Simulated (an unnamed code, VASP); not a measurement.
**One calculation of BeZn2Te3, two programs**

INCAR

```
  PREC = Accurate
  ENCUT = 600
  EDIFF = 1E-7
  ISMEAR = 0
  SIGMA = 0.01
  LREAL = F
  LASPH = T
  NELM = 120
  ALGO = Normal
  ISIF = 3
  LWAVE = F
  LCHARG = F
  GGA = PE
  IBRION = 2
  NSW = 80
  EDIFFG = -0.001
  GGA_COMPAT = F
  NELMIN = 4
```

KPOINTS

```
regular mesh
0
Gamma
  6 6 4
```

POSCAR

```
BeZn2Te3
1.0
    4.2508381171      0.0000000000      0.0000000000
   -2.1254190585      3.6813337968      0.0000000000
    0.0000000000      0.0000000000     10.4335765108
Be Zn Te
1 2 3
Direct
    0.3333333333      0.6666666667      0.6672010720
    0.0000000000      0.0000000000      0.9940984091
    0.6666666667      0.3333333333      0.3413072695
    0.3333333333      0.6666666667      0.9017256106
    0.6666666667      0.3333333333      0.5970020000
    0.0000000000      0.0000000000      0.2486656388
```

Input for the unnamed code:

```yaml
crystal:
  lattice:
    - [4.2508381171, 0.0, 0.0]
    - [-2.1254190585, 3.6813337968, 0.0]
    - [0.0, 0.0, 10.4335765108]
  atoms:
    - { symbol: Be, position: [0.3333333333, 0.6666666667, 0.667201072] }
    - { symbol: Zn, position: [0.0, 0.0, 0.9940984091] }
    - { symbol: Zn, position: [0.6666666667, 0.3333333333, 0.3413072695] }
    - { symbol: Te, position: [0.3333333333, 0.6666666667, 0.9017256106] }
    - { symbol: Te, position: [0.6666666667, 0.3333333333, 0.597002] }
    - { symbol: Te, position: [0.0, 0.0, 0.2486656388] }
basis:
  ecutwfc: 420
kpoints:
  mp_grid: { grid: [6, 6, 4] }
hamiltonian:
  xc: pbe
scf:
  occupations: { method: fixed }
output:
  forces: true
  stress: true
  eigenvalues: true
relax:
  adjacent_minimum: "off"
  f_tol: 0.001
  max_steps: 60
  cell: { stress_tol: 0.01 }
```

Alike in both runs: task relaxation of cell and atoms; functional PBE; k mesh 6 × 6 × 4; no spin polarisation.

```csv
,VASP,unnamed code
version,VASP 6.6.1,unnamed code
potentials or method,"VASP PAW PBE potentials, release 64 (Be, Zn, Te)","scalar-relativistic, plane waves, PAW"
plane-wave cutoff (eV),600,420
occupations,"gaussian, width 0.01 eV",fixed
valence electrons in the cell,44,74
```

The unnamed code gave:

| Property | Result |
| --- | --- |
| gap on the k mesh at the Fermi level, each at its own relaxed structure (eV) | 1.61 |
| relaxed volume (Å³/atom) | 27.21 |
| relaxed length of the cell vector where the two differ most in proportion (Å) | 10.435 |

What did VASP give for the same quantities?

gap on the k mesh at the Fermi level, each at its own relaxed structure (eV): 1.60; relaxed volume (Å³/atom): 27.26; relaxed length of the cell vector where the two differ most in proportion (Å): 10.441.

VASP's potentials hold 44 valence electrons a cell and the unnamed code's 74, so a difference there can come from the potentials and not from the codes.

Spin-orbit coupling is off throughout.

Cost of the runs:

|  | unnamed code | VASP |
| --- | --- | --- |
| wall time | 35 s | not given |
| run on | 1 thread | 1 core |
| processor | Intel Xeon 6975P-C (Granite Rapids) | virtual AMD Turin |
| launch command | `dft run input.yaml --threads 1 --pin off --max-ram 2560MiB --backend cpu --events-out ev --progress --plain --runs-dir out` | `mpirun -np 1 vasp_std > vasp.out` |

Each run was timed once on a host shared with other jobs, which can slow it. The unnamed code's time covers its whole relaxation, of 4 steps. The unnamed code was a development build.
